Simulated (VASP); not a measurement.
# TiB2 (P6/mmm) in VASP: elastic constants with PBEsol

Aim: the elastic constants of TiB2 with PBEsol.

Program: VASP 6.6.1. These are calculated values, not measurements. Logs are shortened: lines on timing, memory, paths and dates and some standing lists are left out, and cuts for length are marked.

## (1) The cell of the first run

It takes space group P6/mmm (No. 191, hexagonal). The conventional cell has a = 3.014 Å, b = 3.014 Å, c = 3.181 Å, α = 90.00°, β = 90.00°, γ = 120.00°. Within 3.2 Å of Ti (site symmetry 6/mmm) lie 12 B at 2.36 Å and 8 Ti at 3.01 to 3.18 Å. B (site symmetry -6m2) has 3 B at 1.74 Å and 6 Ti at 2.36 Å within 2.4 Å.

## (2) Elastic constants, PBEsol

File INCAR:

```
  PREC = Accurate
  ENCUT = 600
  EDIFF = 1E-8
  ISMEAR = -1
  SIGMA = 0.05
  LREAL = F
  LASPH = T
  NELM = 80
  ALGO = Normal
  ISIF = 3
  LWAVE = F
  LCHARG = F
  GGA = PS
  IBRION = 6
  NFREE = 2
  POTIM = 0.015
  NSW = 1
```

File KPOINTS:

```
regular mesh
0
Gamma
  16 16 14
```

File POSCAR:

```
TiB2
1.0
    3.0136820529      0.0000000000      0.0000000000
   -1.5068410264      2.6099252167      0.0000000000
    0.0000000000      0.0000000000      3.1805986746
Ti B
1 2
Direct
    0.0000000000      0.0000000000      0.0000000000
    0.3333333333      0.6666666667      0.5000000000
    0.6666666667      0.3333333333      0.5000000000
```

Potentials or basis: VASP PAW PBE potentials, release 64 (Ti_sv, B).

Run with:

```sh
$ cat potpaw_PBE.64/Ti_sv/POTCAR potpaw_PBE.64/B/POTCAR > POTCAR
$ mpirun -np 1 vasp_std > vasp.out
```

OUTCAR:

```text
PREC = Accurate
   ENCUT = 600
   EDIFF = 1E-8
   ISMEAR = -1
   LREAL = F
   LASPH = T
   NELM = 80
   ISIF = 3
   GGA = PS
   IBRION = 6
   NFREE = 2
   POTIM = 0.015
   NSW = 1

 ion  position               nearest neighbor table
   1  0.000  0.000  0.000-   2 2.36   3 2.36   2 2.36   3 2.36   2 2.36   2 2.36   3 2.36   3 2.36
                             3 2.36   3 2.36   2 2.36   2 2.36
   2  0.333  0.667  0.500-   3 1.74   3 1.74   3 1.74   1 2.36   1 2.36   1 2.36   1 2.36   1 2.36
                             1 2.36
   3  0.667  0.333  0.500-   2 1.74   2 1.74   2 1.74   1 2.36   1 2.36   1 2.36   1 2.36   1 2.36
                             1 2.36

  LATTYP: Found a hexagonal cell.
 ALAT       =     3.0136820529
 C/A-ratio  =     1.0553862746

  Lattice vectors:

 A1 = (   3.0136820529,   0.0000000000,   0.0000000000)
 A2 = (  -1.5068410264,   2.6099252167,   0.0000000000)
 A3 = (   0.0000000000,   0.0000000000,   3.1805986746)

Analysis of symmetry for initial positions (statically):
=====================================================================
 Subroutine PRICEL returns:
 Original cell was already a primitive cell.

 Routine SETGRP: Setting up the symmetry group for a
 hexagonal supercell.

 Subroutine GETGRP returns: Found 24 space group operations
 (whereof 24 operations were pure point group operations)
 out of a pool of 24 trial point group operations.

The static configuration has the point symmetry D_6h.

Analysis of symmetry for dynamics (positions and initial velocities):
=====================================================================
 Subroutine PRICEL returns:
 Original cell was already a primitive cell.

 Routine SETGRP: Setting up the symmetry group for a
 hexagonal supercell.

 Subroutine GETGRP returns: Found 24 space group operations
 (whereof 24 operations were pure point group operations)
 out of a pool of 24 trial point group operations.

The dynamic configuration has the point symmetry D_6h.

 Subroutine INISYM returns: Found 24 space group operations
 (whereof 24 operations are pure point group operations),
 and found     1 'primitive' translations

----------------------------------------------------------------------------------------

                                     Primitive cell

  volume of cell :      25.0170

  direct lattice vectors                    reciprocal lattice vectors
     3.013682053  0.000000000  0.000000000     0.331820007  0.191576370  0.000000000
    -1.506841026  2.609925217  0.000000000     0.000000000  0.383152741  0.000000000
     0.000000000  0.000000000  3.180598675     0.000000000  0.000000000  0.314406218

  length of vectors
     3.013682053  3.013682053  3.180598675     0.383152741  0.383152741  0.314406218

  position of ions in fractional coordinates (direct lattice)
     0.000000000  0.000000000  0.000000000
     0.333333333  0.666666667  0.500000000
     0.666666667  0.333333333  0.500000000

  ion indices of the primitive-cell ions
   primitive index   ion index
                 1           1
                 2           2
                 3           3

----------------------------------------------------------------------------------------

 KPOINTS: regular mesh

Automatic generation of k-mesh.
 Grid dimensions read from file:
 generate k-points for:   16   16   14

 Generating k-lattice:

  Cartesian coordinates                     Fractional coordinates (reciprocal lattice)
     0.020738750  0.011973523  0.000000000     0.062500000  0.000000000  0.000000000
     0.000000000  0.023947046  0.000000000     0.000000000  0.062500000  0.000000000
     0.000000000  0.000000000  0.022457587     0.000000000  0.000000000  0.071428571

  Length of vectors
     0.023947046  0.023947046  0.022457587

  Shift w.r.t. Gamma in fractional coordinates (k-lattice)
     0.000000000  0.000000000  0.000000000

 Subroutine IBZKPT returns following result:
[... 71 lines left out ...]
  Fermi-wavevector in a.u.,A,eV,Ry     =   1.466969  2.772169 29.279703  2.151997
  Thomas-Fermi vector in A             =   2.582643
   LORBIT       =      0    0 simple, 1 ext, 2 COOP (PROOUT), +10 PAW based schemes
   GGA     = PS    functional components
   LHFCALC =     F    Hartree Fock is set to
   AEXX    =    0.0000 exact exchange contribution
   IVDW    =     0    specifies the selected vdW correction
   LEPSILON=     F    determine dielectric tensor
   LRPA    =     F    only Hartree local field effects (RPA)
 finite differences with symmetry
 non-spin polarized calculation
  energy-cutoff  :      600.00
  volume of cell :       25.02
 maximum number of plane-waves:       852
   NGX = 13   NGY = 13   NGZ = 13

--------------------------------------- Ionic step        1  -------------------------------------------

 number of electron      18.0000004 magnetization

 Free energy of the ion-electron system (eV)
  ---------------------------------------------------
  ext. energy  EPLUGINS =         0.00000000
  ---------------------------------------------------
  free energy    TOTEN  =       -25.79615053 eV

  energy without entropy =      -25.79398278  energy(sigma->0) =      -25.79506666

------------------------ aborting loop because EDIFF is reached ----------------------------------------

  FORCE on cell =-STRESS in cart. coord.  units (eV):
  Direction    XX          YY          ZZ          XY          YZ          ZX
  --------------------------------------------------------------------------------------
  -------------------------------------------------------------------------------------
  Total        0.2205806      0.2205806      0.1865977      0.0000000      0.0000000     -0.0000000
  in kB       14.1267881     14.1267881     11.9503995      0.0000000      0.0000000     -0.0000000
  external PRESSURE =      13.4013252 kB  Pullay stress =       0.0000000 kB
[... 92 lines left out ...]
  FREE ENERGIE OF THE ION-ELECTRON SYSTEM (eV)
  ---------------------------------------------------
  free  energy   TOTEN  =       -25.7802574752 eV

  energy  without entropy=      -25.7781510427  energy(sigma->0) =      -25.77920426

[... ionic steps 4 to 18 ...]

--------------------------------------- Ionic step       19  -------------------------------------------

 number of electron      18.0000004 magnetization

------------------------ aborting loop because EDIFF is reached ----------------------------------------
[... 69 lines left out ...]
--------------------------------------- Ionic step       21  -------------------------------------------

 number of electron      18.0000004 magnetization

 Free energy of the ion-electron system (eV)
  ---------------------------------------------------
  ext. energy  EPLUGINS =         0.00000000
  ---------------------------------------------------
  free energy    TOTEN  =       -25.79498913 eV

  energy without entropy =      -25.79280780  energy(sigma->0) =      -25.79389847

 E-fermi :  10.1954     XC(G=0): -12.9959

 val. band max:       10.1715279980   @ k =   0.0625   0.0625   0.3571
 cond. band min:      10.2068808877   @ k =  -0.0000   0.0625   0.3571
 fundamental gap:      0.0353528898
 Fermi energy:        10.1954493086

 k-point     1 :       0.0000    0.0000    0.0000
  band No.  band energies     occupation
      1     -46.4395      2.00000
      2     -22.9000      2.00000
      3     -22.5755      2.00000
      4     -22.5755      2.00000
      5      -3.4085      2.00000
      6       7.4718      2.00000
      7       7.4718      2.00000
      8       7.9459      2.00000
      9       8.0398      2.00000
     10      12.1586      0.00000
     11      12.1586      0.00000
     12      14.0499      0.00000
     13      14.0499      0.00000
[... 354 lines left out ...]
  band No.  band energies     occupation
      1     -46.3861      2.00000
      2     -22.9167      2.00000
      3     -22.8330      2.00000
      4     -22.7183      2.00000
      5      -0.8112      2.00000
      6       3.4565      2.00000
      7       4.9980      2.00000
      8       7.2738      2.00000
      9       9.8058      1.99917
     10      10.4613      0.00977
     11      11.5278      0.00000
     12      13.3967      0.00000
     13      15.5890      0.00000

 [... further k-points ...]

------------------------ aborting loop because EDIFF is reached ----------------------------------------

  FORCE on cell =-STRESS in cart. coord.  units (eV):
  Direction    XX          YY          ZZ          XY          YZ          ZX
  --------------------------------------------------------------------------------------
  -------------------------------------------------------------------------------------
  Total        0.2223606      0.2223606      0.1882980      0.0000000      0.0000000     -0.0000000
  in kB       14.2407892     14.2407892     12.0592924      0.0000000      0.0000000     -0.0000000
  external PRESSURE =      13.5136236 kB  Pullay stress =       0.0000000 kB
[... 18 lines left out ...]
  FREE ENERGIE OF THE ION-ELECTRON SYSTEM (eV)
  ---------------------------------------------------
  free  energy   TOTEN  =       -25.7949891328 eV

  energy  without entropy=      -25.7928078028  energy(sigma->0) =      -25.79389847

 INTERNAL STRAIN TENSORS FROM STRAINED CELLS
 ============================================

 INTERNAL STRAIN TENSOR FOR ION    1 for displacements in x,y,z  (eV/Angst):
          X           Y           Z          XY          YZ          ZX
  --------------------------------------------------------------------------------
  x    -0.00000     0.00000     0.00000    -0.00000     0.00000     0.00000
  y     0.00000     0.00000     0.00000     0.00000     0.00000    -0.00000
  z     0.00000     0.00000    -0.00000     0.00000     0.00000     0.00000

 INTERNAL STRAIN TENSORS FROM DISPLACED ATOMS
 ============================================

 INTERNAL STRAIN TENSOR FOR ION    1 for displacements in x,y,z  (eV/Angst):
          X           Y           Z          XY          YZ          ZX
  --------------------------------------------------------------------------------
  x     0.00000     0.00000     0.00000     0.00000     0.00000     0.00000
  y     0.00000     0.00000     0.00000     0.00000     0.00000     0.00000
  z     0.00000     0.00000     0.00000     0.00000     0.00000     0.00000

 INTERNAL STRAIN TENSOR FOR ION    3 for displacements in x,y,z  (eV/Angst):
          X           Y           Z          XY          YZ          ZX
  --------------------------------------------------------------------------------
  x     0.00000    -0.00000    -0.00000     3.75318     0.00000     0.00000
  y     3.75318    -3.75318     0.00000    -0.00000     0.00000     0.00000
  z     0.00000     0.00000     0.00000     0.00000     0.00000     0.00000

 Eigenvectors and eigenvalues of the dynamical matrix
 ----------------------------------------------------

   1 f  =   27.418499 THz   172.275508 2PiTHz  914.582672 cm-1   113.393748 meV
             X         Y         Z           dx          dy          dz
      0.000000  0.000000  0.000000     0.000000   -0.000000    0.000000
     -0.000000  1.739950  1.590299     0.638496    0.303847   -0.000000
      1.506841  0.869975  1.590299    -0.638496   -0.303847    0.000000
[... 43 lines left out ...]
   9 f/i=    0.002896 THz     0.018197 2PiTHz    0.096604 cm-1     0.011977 meV
             X         Y         Z           dx          dy          dz
      0.000000  0.000000  0.000000     0.000000   -0.000000    0.829900
     -0.000000  1.739950  1.590299     0.000000   -0.000000    0.394504
      1.506841  0.869975  1.590299     0.000000   -0.000000    0.394504

--------------------------------------------------------------------------------------------------------

 ELASTIC MODULI CONTR FROM IONIC RELAXATION (kBar)
 Direction    XX          YY          ZZ          XY          YZ          ZX
 --------------------------------------------------------------------------------
 XX         -54.2566     54.2566      0.0000     -0.0000     -0.0000     -0.0000
 YY          54.2566    -54.2566      0.0000     -0.0000      0.0000      0.0000
 ZZ           0.0000      0.0000     -0.0000      0.0000      0.0000      0.0000
 XY          -0.0000     -0.0000      0.0000    -54.2566     -0.0000     -0.0000
 YZ          -0.0000      0.0000      0.0000     -0.0000     -0.0000     -0.0000
 ZX          -0.0000      0.0000      0.0000     -0.0000     -0.0000     -0.0000
 --------------------------------------------------------------------------------

 TOTAL ELASTIC MODULI (kBar)
 Direction    XX          YY          ZZ          XY          YZ          ZX
 --------------------------------------------------------------------------------
 XX        6893.1144    695.0402   1097.6298      0.0000      0.0000     -0.0000
 YY         695.0402   6893.1144   1097.6298      0.0000     -0.0000      0.0000
 ZZ        1097.6298   1097.6298   4843.8599      0.0000      0.0000     -0.0000
 XY           0.0000      0.0000      0.0000   3099.0371     -0.0000      0.0000
 YZ          -0.0000     -0.0000      0.0000     -0.0000   2813.0594      0.0000
 ZX           0.0000      0.0000     -0.0000     -0.0000      0.0000   2813.0590
 --------------------------------------------------------------------------------
```

Run time: 31 min. Hardware: 1 thread of AMD EPYC 9R45 (Zen 5), shared host; peak memory 0.8 GiB.

What came out:

- Voigt bulk modulus: 273 GPa
- Highest phonon frequency at Γ: 915 cm⁻¹

Phonon frequencies in cm⁻¹ (negative: imaginary):
```tsv
q point	frequencies
(0.000, 0.000, 0.000)	0 0 0 530 530 534 568 915 915
```

Elastic tensor in Voigt notation (GPa, in the Cartesian axes of the cell as first typed):
```
691  71 111   0   0   0
 71 691 111   0   0   0
111 111 486   0   0   0
  0   0   0 281   0   0
  0   0   0   0 281   0
  0   0   0   0   0 310
```

Clamped-ion elastic tensor (GPa):
```
696  65 111   0   0   0
 65 696 111   0   0   0
111 111 486   0   0   0
  0   0   0 281   0   0
  0   0   0   0 281   0
  0   0   0   0   0 315
```

Note on the elastic constants: the cell is under a pressure of 1.3 GPa, the mean of the first three numbers on the first "in kB" line of OUTCAR. VASP's IBRION = 6 tables leave the pressure out of the nine constants of the upper-left block (C11, C12, …, C33). This is a convention, and it matters only for a stressed cell: the moduli and the test of stability need the slopes of stress against strain, which include it. So 1.3 GPa was added to those nine, and the others, such as C44, are unchanged. That makes C11 691 GPa in place of 689, and the Voigt bulk modulus 273 GPa in place of 271. The table in the OUTCAR excerpt is as VASP printed it.

Caveat: the cell is under stress, which shifts elastic constants; the PAW data sets were made with another functional, which shifts forces and pressure a little.
